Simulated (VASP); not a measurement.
Wanted: the native input for a VASP 6.6.1 run.

```
Task                   : single point
Functional             : PBE
Potentials or basis    : VASP PAW PBE potentials, release 64 (Al, N)
Cutoff                 : 600 eV
k mesh                 : 3 × 3 × 3
Occupations            : gaussian, width 0.2 eV
Spin                   : no spin polarisation
Dipole correction      : no
Further INCAR settings : ALGO = Normal; EDIFF = 1e-06; NBANDS = 23
```

The structure of Al7N lies in POSCAR:

```
Al7N
1.0
    5.5392050771      0.0000000000      0.0000000000
    0.0000000000      5.5392050771      0.0000000000
    0.0000000000      0.0000000000      5.5392050771
Al N
7 1
Direct
    0.1987726059      0.1987726059      0.1987726059
    0.0000000000      0.5000000000      0.5000000000
    0.5000000000      0.5000000000      0.0000000000
    0.5000000000      0.0000000000      0.5000000000
    0.8012273941      0.1987726059      0.8012273941
    0.8012273941      0.8012273941      0.1987726059
    0.1987726059      0.8012273941      0.8012273941
    0.0000000000      0.0000000000      0.0000000000
```

The cell was generated, and may not be a known phase.

These files were run (other wordings do the same):

INCAR

```
SYSTEM = Al7N
PREC = Accurate ; ENCUT = 600
EDIFF = 1E-6 ; ISMEAR = 0
SIGMA = 0.2 ; LREAL = .False.
LASPH = .True. ; NELM = 120
ALGO = Normal ; ISIF = 2
LWAVE = .False. ; LCHARG = .False.
GGA = PE ; NBANDS = 23
GGA_COMPAT = .False.
```

KPOINTS

```
regular mesh
0
Gamma
  3 3 3
  0 0 0
```

Potentials or basis: VASP PAW PBE potentials, release 64 (Al, N).

The run is started by

```console
$ cat potpaw_PBE.64/Al/POTCAR potpaw_PBE.64/N/POTCAR > POTCAR
$ mpirun -np 1 vasp_std > vasp.out
```

It gave:

```json
{
 "Pressure": "0.3 GPa",
 "Largest force": "0.045 eV/Å",
 "Band gap on the k mesh": "zero (bands 13 and 14 overlap by 0.04 eV)"
}
```

Caveat: the k points lie up to 0.38 Å⁻¹ apart; semilocal functionals underestimate gaps, and a narrow one can read as zero.

Wall time 31 s on 1 thread of Intel(R) Xeon(R) Processor (Emerald Rapids), with other jobs on the host, peak memory 0.3 GiB.
